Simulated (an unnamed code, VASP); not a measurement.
# One calculation of Cu, two programs

```
Cu
1.0
     2.55619    0.00000    0.00000
     0.00000    3.61500    0.00000
     0.00000    0.00000   32.89334
Cu
15
Direct
  0.00000 0.00000 0.23809
  0.50000 0.50000 0.27171
  0.00000 0.00000 0.31132
  0.50000 0.50000 0.34851
  0.00000 0.00000 0.38647
  0.50000 0.50000 0.42424
  0.00000 0.00000 0.46210
  0.50000 0.50000 0.50000
  0.00000 0.00000 0.53790
  0.50000 0.50000 0.57576
  0.00000 0.00000 0.61353
  0.50000 0.50000 0.65149
  0.00000 0.00000 0.68868
  0.50000 0.50000 0.72829
  0.00000 0.00000 0.76191
```

Alike in both runs: functional PBEsol; k mesh 18 × 12 × 1; occupations gaussian, width 0.1 eV; no spin polarisation.

The unnamed code relaxed the structure, and its values are those at the end. VASP's run is a single point on that final structure, the one shown.

|  | VASP | unnamed code |
| --- | --- | --- |
| version | VASP 6.6.1 | unnamed code |
| potentials or method | VASP PAW PBE potentials, release 64 (Cu) | scalar-relativistic, plane waves, PAW |
| plane-wave cutoff (eV) | 520 | 420 |
| valence electrons in the cell | 165 | 285 |

```csv
,VASP,unnamed code,unnamed code less VASP
rms of the force components (eV/Å),0.008,0.000,-0.0078
```

VASP's potentials were made for PBE, not for PBEsol. VASP's potentials hold 165 valence electrons a cell and the unnamed code's 285, so a difference there can come from the potentials and not from the codes.

Run times:

- unnamed code: 132 s of wall time on 16 threads of an Intel Xeon Platinum 8259CL (Skylake/Cascade Lake), started by `dft run input.yaml --threads 16 --pin off --max-ram 32768MiB --backend cpu --events-out ev --progress --plain --runs-dir out`.

Each run was timed once on a host shared with other jobs, which can slow it. The unnamed code's time covers its whole relaxation, of 6 steps. The unnamed code was a development build.
